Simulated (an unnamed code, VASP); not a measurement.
**NbRe3Pd: VASP beside the unnamed code**

```
Nb Re Pd
1.0
     4.62893    0.00000    0.00000
     0.00000    4.62893    0.00000
     0.00000    0.00000    4.62893
Nb Re Pd
1 3 1
Cartesian
  0.0000 0.0000 0.0000
  0.0000 2.3145 2.3145
  2.3145 0.0000 2.3145
  2.3145 2.3145 0.0000
  2.3145 2.3145 2.3145
```

Alike in both runs: functional PBE; k mesh 8 × 8 × 8; occupations gaussian, width 0.1 eV; no spin polarisation.

The unnamed code relaxed the structure, and its values are those at the end. VASP's run is a single point on that final structure, the one shown.

|  | VASP | unnamed code |
| --- | --- | --- |
| version | VASP 6.6.1 | unnamed code |
| potentials or method | VASP PAW PBE potentials, release 64 (Nb_sv, Re_sv_GW, Pd_sv_GW) | scalar-relativistic, plane waves, PAW |
| plane-wave cutoff (eV) | 630 | 420 |
| valence electrons in the cell | 76 | 76 |

The unnamed code gave:

```
gap on the k mesh at the Fermi level (eV) : none
pressure (GPa)                            : 0.0
```

Which values does VASP return?

gap on the k mesh at the Fermi level (eV): none; pressure (GPa): -0.2.

A gap of «none» marks a metal or a gap that the smearing closes.

Neither program's run includes spin-orbit coupling.

How long it took:

- unnamed code: 35 s of wall time on 1 thread of an Arm Neoverse V2, started by `dft run input.yaml --threads 1 --pin off --max-ram 2560MiB --backend cpu --events-out ev --progress --plain --runs-dir out`.

Each run was timed once on a shared host, so it is rough. The unnamed code's time covers its whole relaxation, of 4 steps. The unnamed code was a development build.
